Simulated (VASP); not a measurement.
# Ni (Fm-3m) in VASP: notebook

Runs on Ni. Level: HSE06. Tasks: single point.

All numbers are computed with VASP 6.6.1; they aren't measurements. Logs are shortened: lines on timing, memory, paths and dates and some standing lists are left out, and cuts for length are marked.

### 1 The cell of the first run

Symmetry: Fm-3m, No. 225, cubic system. The conventional cell has a = 3.450 Å, b = 3.450 Å, c = 3.450 Å, α = 90.00°, β = 90.00°, γ = 90.00°. Ni (site symmetry m-3m) has 12 Ni at 2.44 Å within 3.2 Å.

### 2 Single point, HSE06

Contents of POSCAR:

```
Ni
1.0
    0.0000000000      1.7252484897      1.7252484897
    1.7252484897      0.0000000000      1.7252484897
    1.7252484897      1.7252484897      0.0000000000
Ni
1
Direct
    0.0000000000      0.0000000000      0.0000000000
```

Contents of INCAR.step1:

```
SYSTEM = Ni
PREC     = Accurate       ! precision mode
ENCUT    = 510            ! plane-wave cutoff, eV
EDIFF    = 1E-5           ! SCF threshold, eV
ISMEAR   = -1             ! smearing method
SIGMA    = 0.1            ! smearing width, eV
LREAL    = .FALSE.        ! projectors in reciprocal space
LASPH    = .TRUE.         ! aspherical terms in the spheres
NELM     = 120            ! most SCF steps
ALGO     = Normal         ! electronic algorithm
ISIF     = 2              ! what is computed and relaxed
LWAVE    = .TRUE.         ! write WAVECAR
LCHARG   = .FALSE.        ! write CHGCAR
GGA      = PE             ! functional
NBANDS   = 15             ! bands
GGA_COMPAT= .FALSE.
```

Contents of INCAR.step2:

```
SYSTEM = Ni
PREC     = Accurate       ! precision mode
ENCUT    = 510            ! plane-wave cutoff, eV
EDIFF    = 1E-6           ! SCF threshold, eV
ISMEAR   = -1             ! smearing method
SIGMA    = 0.1            ! smearing width, eV
LREAL    = .FALSE.        ! projectors in reciprocal space
LASPH    = .TRUE.         ! aspherical terms in the spheres
NELM     = 120            ! most SCF steps
ALGO     = Normal         ! electronic algorithm
ISIF     = 2              ! what is computed and relaxed
LWAVE    = .FALSE.        ! write WAVECAR
LCHARG   = .FALSE.        ! write CHGCAR
GGA      = PE             ! functional
LHFCALC  = .TRUE.         ! exact exchange
HFSCREEN = 0.2079         ! screening, 1/A
PRECFOCK = Normal       
ISTART   = 1            
NBANDS   = 15             ! bands
GGA_COMPAT= .FALSE.
```

Contents of KPOINTS:

```
Automatic mesh
0
G
  6 6 6
  0 0 0
```

Potentials or basis: VASP PAW PBE potentials, release 64 (Ni_sv_GW).

Started as:

```console
> cat potpaw_PBE.64/Ni_sv_GW/POTCAR > POTCAR
> cp INCAR.step1 INCAR
> mpirun -np 1 vasp_std > vasp.out
> cp INCAR.step2 INCAR
> mpirun -np 1 vasp_std > vasp.out
```

OUTCAR:

```text
SYSTEM = Ni
   PREC = Accurate
   ENCUT = 510
   EDIFF = 1E-6
   ISMEAR = -1
   LREAL = .FALSE.
   LASPH = .TRUE.
   NELM = 120
   ISIF = 2
   GGA = PE
   LHFCALC = .TRUE.
   HFSCREEN = 0.2079
   PRECFOCK = Normal
   ISTART = 1

 ion  position               nearest neighbor table
   1  0.000  0.000  0.000-

  LATTYP: Found a face centered cubic cell.
 ALAT       =     3.4504969794

  Lattice vectors:

 A1 = (   0.0000000000,   1.7252484897,   1.7252484897)
 A2 = (   1.7252484897,   0.0000000000,   1.7252484897)
 A3 = (   1.7252484897,   1.7252484897,   0.0000000000)

Analysis of symmetry for initial positions (statically):
=====================================================================
 Subroutine PRICEL returns:
 Original cell was already a primitive cell.

 Routine SETGRP: Setting up the symmetry group for a
 face centered cubic supercell.

 Subroutine GETGRP returns: Found 48 space group operations
 (whereof 48 operations were pure point group operations)
 out of a pool of 48 trial point group operations.

The static configuration has the point symmetry O_h .

Analysis of symmetry for dynamics (positions and initial velocities):
=====================================================================
 Subroutine PRICEL returns:
 Original cell was already a primitive cell.

 Routine SETGRP: Setting up the symmetry group for a
 face centered cubic supercell.

 Subroutine GETGRP returns: Found 48 space group operations
 (whereof 48 operations were pure point group operations)
 out of a pool of 48 trial point group operations.

The dynamic configuration has the point symmetry O_h .

 Subroutine INISYM returns: Found 48 space group operations
 (whereof 48 operations are pure point group operations),
 and found     1 'primitive' translations

----------------------------------------------------------------------------------------

                                     Primitive cell

  volume of cell :      10.2703

  direct lattice vectors                    reciprocal lattice vectors
     0.000000000  1.725248490  1.725248490    -0.289813324  0.289813324  0.289813324
     1.725248490  0.000000000  1.725248490     0.289813324 -0.289813324  0.289813324
     1.725248490  1.725248490  0.000000000     0.289813324  0.289813324 -0.289813324

  length of vectors
     2.439869813  2.439869813  2.439869813     0.501971402  0.501971402  0.501971402

  position of ions in fractional coordinates (direct lattice)
     0.000000000  0.000000000  0.000000000

  ion indices of the primitive-cell ions
   primitive index   ion index
                 1           1

----------------------------------------------------------------------------------------

 KPOINTS: Automatic mesh

Automatic generation of k-mesh.
 Grid dimensions read from file:
 generate k-points for:    6    6    6

 Generating k-lattice:

  Cartesian coordinates                     Fractional coordinates (reciprocal lattice)
    -0.048302221  0.048302221  0.048302221     0.166666667  0.000000000  0.000000000
     0.048302221 -0.048302221  0.048302221     0.000000000  0.166666667  0.000000000
     0.048302221  0.048302221 -0.048302221     0.000000000  0.000000000  0.166666667

  Length of vectors
     0.083661900  0.083661900  0.083661900

  Shift w.r.t. Gamma in fractional coordinates (k-lattice)
     0.000000000  0.000000000  0.000000000

 Subroutine IBZKPT returns following result:
 ===========================================

 Found     16 irreducible k-points:

 Following reciprocal coordinates:
            Coordinates               Weight
  0.000000  0.000000  0.000000      1.000000
  0.166667  0.000000  0.000000      8.000000
  0.333333  0.000000  0.000000      8.000000
  0.500000  0.000000  0.000000      4.000000
  0.166667  0.166667  0.000000      6.000000
  0.333333  0.166667  0.000000     24.000000
[... 8 lines left out ...]
 -0.333333  0.333333  0.166667     24.000000
 -0.333333  0.500000  0.166667     12.000000
   k-points           NKPTS =     16   k-points in BZ     NKDIM =    216   number of bands    NBANDS=     15
   number of dos      NEDOS =    301   number of ions     NIONS =      1
   total plane-waves  NPLWV =   5832
   dimension x,y,z NGX =    18 NGY =   18 NGZ =   18
   dimension x,y,z NGXF=    36 NGYF=   36 NGZF=   36
   ions per type =               1
   NGX,Y,Z   is equivalent  to a cutoff of  12.26, 12.26, 12.26 a.u.
   NGXF,Y,Z  is equivalent  to a cutoff of  24.53, 24.53, 24.53 a.u.
 SYSTEM =  Ni
   PREC   = accura    normal or accurate (medium, high low for compatibility)
   ISTART =      1    job   : 0-new  1-cont  2-samecut
   ICHARG =      0    charge: 1-file 2-atom 10-const
   ISPIN  =      1    spin polarized calculation?
   LNONCOLLINEAR =      F non collinear calculations
   LSORBIT =      F    spin-orbit coupling
   LASPH  =      T    aspherical Exc in radial PAW
   ENCUT  =  510.0 eV  37.48 Ry    6.12 a.u.   4.49  4.49  4.49*2*pi/ulx,y,z
[... 65 lines left out ...]
  band No.  band energies     occupation
      1    -100.8431      2.00000
      2     -59.4600      2.00000
      3     -59.4600      2.00000
      4     -59.4600      2.00000
      5      -2.2426      2.00000
      6       5.0165      2.00000
      7       5.0165      2.00000
      8       5.0165      2.00000
      9       5.8506      2.00000
     10       5.8506      2.00000
     11      33.3738      0.00000
     12      38.1731      0.00000
     13      38.1731      0.00000
     14      38.1731      0.00000
     15      41.4623      0.00000

 k-point     2 :       0.1667    0.0000    0.0000
  band No.  band energies     occupation
      1    -100.8298      2.00000
      2     -59.5415      2.00000
      3     -59.4719      2.00000
      4     -59.4719      2.00000
      5      -1.0049      2.00000
      6       4.7588      2.00000
      7       5.1922      2.00000
      8       5.1922      2.00000
      9       5.9010      2.00000
     10       5.9010      2.00000
     11      29.0666      0.00000
     12      34.3760      0.00000
     13      36.9509      0.00000
     14      36.9509      0.00000
     15      42.3236      0.00000

 k-point     3 :       0.3333    0.0000    0.0000
  band No.  band energies     occupation
      1    -100.8040      2.00000
      2     -59.7053      2.00000
      3     -59.4988      2.00000
      4     -59.4988      2.00000
      5       1.5554      2.00000
      6       4.8902      2.00000
      7       4.8902      2.00000
      8       5.3103      2.00000
      9       6.7857      1.99887
     10       6.7857      1.99887
     11      20.6599      0.00000
     12      32.7676      0.00000
     13      35.9131      0.00000
     14      35.9131      0.00000
     15      39.9570      0.00000

 k-point     4 :       0.5000    0.0000    0.0000
  band No.  band energies     occupation
      1    -100.7901      2.00000
      2     -59.7864      2.00000
      3     -59.5114      2.00000
      4     -59.5114      2.00000
      5       2.1645      2.00000
      6       4.6801      2.00000
      7       4.6802      2.00000
      8       7.3724      1.66594
      9       7.3724      1.66592
     10       7.9286      0.03758
     11      15.6389      0.00000
     12      31.8469      0.00000
     13      35.5915      0.00000
     14      35.5915      0.00000
     15      38.2478      0.00000
[... 163 lines left out ...]
 k-point    14 :       0.5000    0.3333    0.1667
  band No.  band energies     occupation
      1    -100.7864      2.00000
      2     -59.7057      2.00000
      3     -59.5964      2.00000
      4     -59.5388      2.00000
      5       2.8825      2.00000
      6       3.8091      2.00000
      7       4.5345      2.00000
      8       6.0183      2.00000
      9       7.0202      1.98822
     10       9.9729      0.00000
     11      22.2640      0.00000
     12      23.3276      0.00000
     13      27.2752      0.00000
     14      37.3589      0.00000
     15      39.9143      0.00000

 k-point    15 :      -0.3333    0.3333    0.1667
  band No.  band energies     occupation
      1    -100.7778      2.00000
      2     -59.7171      2.00000
      3     -59.6365      2.00000
      4     -59.5585      2.00000
      5       3.2926      2.00000
      6       3.7456      2.00000
      7       4.6408      2.00000
      8       5.7396      2.00000
      9       7.5951      0.69970
     10      14.2369      0.00000
     11      16.4111      0.00000
     12      23.5387      0.00000
     13      24.6180      0.00000
     14      37.8938      0.00000
     15      40.8764      0.00000

 k-point    16 :      -0.3333    0.5000    0.1667
  band No.  band energies     occupation
      1    -100.7736      2.00000
      2     -59.7250      2.00000
      3     -59.6331      2.00000
      4     -59.5887      2.00000
      5       2.5924      2.00000
      6       3.4743      2.00000
      7       5.5344      2.00000
      8       6.1565      2.00000
      9       8.0440      0.01200
     10      14.8002      0.00000
     11      19.4872      0.00000
     12      20.3399      0.00000
     13      22.1697      0.00000
     14      36.3616      0.00000
     15      40.5455      0.00000

------------------------ aborting loop because EDIFF is reached ----------------------------------------

  FORCE on cell =-STRESS in cart. coord.  units (eV):
  Direction    XX          YY          ZZ          XY          YZ          ZX
  --------------------------------------------------------------------------------------
  -------------------------------------------------------------------------------------
  Total       -0.0525527     -0.0525527     -0.0525527      0.0000000      0.0000000      0.0000000
  in kB       -8.1982391     -8.1982391     -8.1982391      0.0000000      0.0000000      0.0000000
  external PRESSURE =      -8.1982391 kB  Pullay stress =       0.0000000 kB

 VOLUME and BASIS-vectors are now :
 -----------------------------------------------------------------------------
  energy-cutoff  :      510.00
  volume of cell :       10.27
      direct lattice vectors                 reciprocal lattice vectors
     0.000000000  1.725248490  1.725248490    -0.289813324  0.289813324  0.289813324
     1.725248490  0.000000000  1.725248490     0.289813324 -0.289813324  0.289813324
     1.725248490  1.725248490  0.000000000     0.289813324  0.289813324 -0.289813324

 POSITION                                       TOTAL-FORCE (eV/Angst)
 -----------------------------------------------------------------------------------
      0.00000      0.00000      0.00000        -0.000000     -0.000000      0.000000
 -----------------------------------------------------------------------------------
    total drift:                                0.000001      0.000002      0.000002

  FREE ENERGIE OF THE ION-ELECTRON SYSTEM (eV)
  ---------------------------------------------------
  free  energy   TOTEN  =        -5.2146474971 eV

  energy  without entropy=       -5.1672011535  energy(sigma->0) =       -5.19092433
```

Wall time 9.7 min (1 thread of Intel Xeon Platinum 8488C (Sapphire Rapids), shared host); peak memory 0.23 GiB.

What came out:

* Free energy: -5.2146 eV
* Pressure: -0.8 GPa
* Band gap on the k mesh: zero (bands 9 and 10 overlap by 2.20 eV)

Caveat: the k points lie up to 0.53 Å⁻¹ apart, too coarse for converged energies and pressures of a metal; the PAW data sets were made with another functional, which shifts forces and pressure a little; the run has no spin polarisation. Spin polarisation is off, so any magnetic state and its effect on volume and gap are missing.

### 3 Single point, HSE06

This run uses another cell than the first one, of 10.92 Å³/atom.

Contents of POSCAR:

```
Ni
1.0
    0.0000000000      1.7608306076      1.7608306076
    1.7608306076      0.0000000000      1.7608306076
    1.7608306076      1.7608306076      0.0000000000
Ni
1
Direct
    0.0000000000      0.0000000000      0.0000000000
```

Contents of INCAR.step1:

```
PREC = Accurate ; ENCUT = 510
EDIFF = 1E-5 ; ISMEAR = -1
SIGMA = 0.1 ; LREAL = F
LASPH = T ; NELM = 120
ALGO = Normal ; ISIF = 2
LWAVE = T ; LCHARG = F
NBANDS = 15 ; GGA = PE
GGA_COMPAT = F
```

Contents of INCAR.step2:

```
PREC = Accurate ; ENCUT = 510
EDIFF = 1E-6 ; ISMEAR = -1
SIGMA = 0.1 ; LREAL = F
LASPH = T ; NELM = 120
ALGO = Normal ; ISIF = 2
LWAVE = F ; LCHARG = F
GGA = PE ; LHFCALC = T
HFSCREEN = 0.2079 ; PRECFOCK = Normal
NBANDS = 15 ; ISTART = 1
GGA_COMPAT = F
```

Contents of KPOINTS:

```
regular mesh
0
Gamma
  6 6 6
```

Potentials or basis: VASP PAW PBE potentials, release 64 (Ni_sv_GW).

Started as:

```console
> cat potpaw_PBE.64/Ni_sv_GW/POTCAR > POTCAR
> cp INCAR.step1 INCAR
> mpirun -np 1 vasp_std > vasp.out
> cp INCAR.step2 INCAR
> mpirun -np 1 vasp_std > vasp.out
```

Wall time 15 min (1 thread of AMD EPYC 7R43 (Zen 3), shared host); peak memory 0.19 GiB.

Results (log left out):

* Free energy: -5.2055 eV
* Pressure: -12.9 GPa
* Band gap on the k mesh: zero (bands 9 and 10 overlap by 2.08 eV)

Levels at points of the mesh, in eV from the Fermi level:
```tsv
k point	band 6	band 7	band 8	band 9	band 10	band 11	band 12	band 13
(0.00, 0.00, 0.00)	-2.31	-2.31	-2.31	-1.60	-1.60	25.31	29.64	29.64
(0.50, 0.00, 0.00)	-2.65	-2.65	-0.16	-0.16	0.52	7.62	23.81	26.96
(0.50, 0.50, 0.00)	-4.33	-0.74	0.48	0.48	3.57	11.08	16.75	16.75
```

Caveat: the k points lie up to 0.52 Å⁻¹ apart, too coarse for converged energies and pressures of a metal; the PAW data sets were made with another functional, which shifts forces and pressure a little; the run has no spin polarisation.

### 4 Single point, HSE06

This run uses another cell than the first one, of 10.92 Å³/atom.

POSCAR is that of step 3.

Contents of INCAR.step1:

```
SYSTEM = Ni
  ALGO = Normal
  EDIFF = 1E-5
  ENCUT = 510
  GGA = PE
  GGA_COMPAT = .False.
  ISIF = 2
  ISMEAR = -1
  LASPH = .True.
  LCHARG = .False.
  LREAL = .False.
  LWAVE = .True.
  NBANDS = 15
  NELM = 120
  PREC = Accurate
  SIGMA = 0.1
```

Contents of INCAR.step2:

```
SYSTEM = Ni
  ALGO = Normal
  EDIFF = 1E-6
  ENCUT = 510
  GGA = PE
  GGA_COMPAT = .False.
  HFSCREEN = 0.2079
  ISIF = 2
  ISMEAR = -1
  ISTART = 1
  LASPH = .True.
  LCHARG = .False.
  LHFCALC = .True.
  LREAL = .False.
  LWAVE = .False.
  NBANDS = 15
  NELM = 120
  PREC = Accurate
  PRECFOCK = Normal
  SIGMA = 0.1
```

Contents of KPOINTS:

```
k-points
0
Gamma
  6 6 6
  0 0 0
```

Started as:

```console
> cat potpaw_PBE.64/Ni_sv_GW/POTCAR > POTCAR
> cp INCAR.step1 INCAR
> mpirun -np 1 vasp_std > vasp.out
> cp INCAR.step2 INCAR
> mpirun -np 1 vasp_std > vasp.out
```

Run time: 15 min. Hardware: 1 thread of AMD EPYC 7R43 (Zen 3), shared host; peak memory 0.19 GiB.

It converged, with:

* Free energy: -5.2055 eV
* Pressure: -12.9 GPa
* Band gap on the k mesh: zero (bands 9 and 10 overlap by 2.08 eV)

Levels at points of the mesh, in eV from the Fermi level:
```tsv
k point	band 6	band 7	band 8	band 9	band 10	band 11	band 12	band 13
(0.00, 0.00, 0.00)	-2.31	-2.31	-2.31	-1.60	-1.60	25.31	29.64	29.64
(0.50, 0.00, 0.00)	-2.65	-2.65	-0.16	-0.16	0.52	7.62	23.81	26.96
(0.50, 0.50, 0.00)	-4.33	-0.74	0.48	0.48	3.57	11.08	16.75	16.75
```

Caveat: the k points lie up to 0.52 Å⁻¹ apart, too coarse for converged energies and pressures of a metal; the PAW data sets were made with another functional, which shifts forces and pressure a little; the run has no spin polarisation.

### 5 Single point, HSE06

This run uses another cell than the first one, of 10.59 Å³/atom.

Contents of POSCAR:

```
Ni
1.0
    0.0000000000      1.7432211216      1.7432211216
    1.7432211216      0.0000000000      1.7432211216
    1.7432211216      1.7432211216      0.0000000000
Ni
1
Direct
    0.0000000000      0.0000000000      0.0000000000
```

Contents of INCAR.step1:

```
SYSTEM = Ni
ALGO = Normal ; EDIFF = 1E-5
ENCUT = 510 ; GGA = PE
GGA_COMPAT = .FALSE. ; ISIF = 2
ISMEAR = -1 ; LASPH = .TRUE.
LCHARG = .FALSE. ; LREAL = .FALSE.
LWAVE = .TRUE. ; NBANDS = 15
NELM = 120 ; PREC = Accurate
SIGMA = 0.1
```

Contents of INCAR.step2:

```
SYSTEM = Ni
ALGO = Normal ; EDIFF = 1E-6
ENCUT = 510 ; GGA = PE
GGA_COMPAT = .FALSE. ; HFSCREEN = 0.2079
ISIF = 2 ; ISMEAR = -1
ISTART = 1 ; LASPH = .TRUE.
LCHARG = .FALSE. ; LHFCALC = .TRUE.
LREAL = .FALSE. ; LWAVE = .FALSE.
NBANDS = 15 ; NELM = 120
PREC = Accurate ; PRECFOCK = Normal
SIGMA = 0.1
```

Contents of KPOINTS:

```
k-points
0
G
  6 6 6
  0 0 0
```

Started as:

```console
> cat potpaw_PBE.64/Ni_sv_GW/POTCAR > POTCAR
> cp INCAR.step1 INCAR
> mpirun -np 1 vasp_std > vasp.out
> cp INCAR.step2 INCAR
> mpirun -np 1 vasp_std > vasp.out
```

Run time: 10 min. Hardware: 1 thread of AMD EPYC 9R45 (Zen 5), shared host; peak memory 0.2 GiB.

It converged, with:

```
Free energy            : -5.2164 eV
Pressure               : -7.4 GPa
Band gap on the k mesh : zero (bands 9 and 10 overlap by 2.14 eV)
```

Levels at points of the mesh, in eV from the Fermi level:
```csv
k point,band 5,band 6,band 7,band 8,band 9,band 10,band 11,band 12,band 13,band 14
"(0.00, 0.00, 0.00)",-9.53,-2.41,-2.41,-2.41,-1.64,-1.64,25.57,30.13,30.13,30.13
"(0.50, 0.00, 0.00)",-5.16,-2.75,-2.75,-0.16,-0.16,0.46,7.86,24.06,27.49,27.49
"(0.50, 0.50, 0.00)",-5.44,-4.52,-0.74,0.50,0.50,3.59,11.37,17.04,17.04,22.43
```

Caveat: the k points lie up to 0.52 Å⁻¹ apart, too coarse for converged energies and pressures of a metal; the PAW data sets were made with another functional, which shifts forces and pressure a little; the run has no spin polarisation. Spin polarisation is off, so any magnetic state and its effect on volume and gap are missing.

### 6 Overview

| cell | gap on the mesh (eV) | pressure (GPa) |
| --- | --- | --- |
| a = 2.440 Å, angles 60.0°, 1 atom | none | -0.8 |
| a = 2.490 Å, angles 60.0°, 1 atom | none | -12.9 |
| a = 2.465 Å, angles 60.0°, 1 atom | none | -7.4 |

Alike in all rows: task single point; level HSE06; potentials or basis VASP PAW PBE potentials, release 64 (Ni_sv_GW); no spin polarisation; k mesh 6 × 6 × 6; cutoff (eV) 510; smearing fermi-dirac 0.1 eV.

Caveats: all runs use coarse meshes; the PAW data sets were made with another functional, which shifts forces and pressure a little; the run has no spin polarisation.

Absolute energies hang on the potentials; compare differences alone.
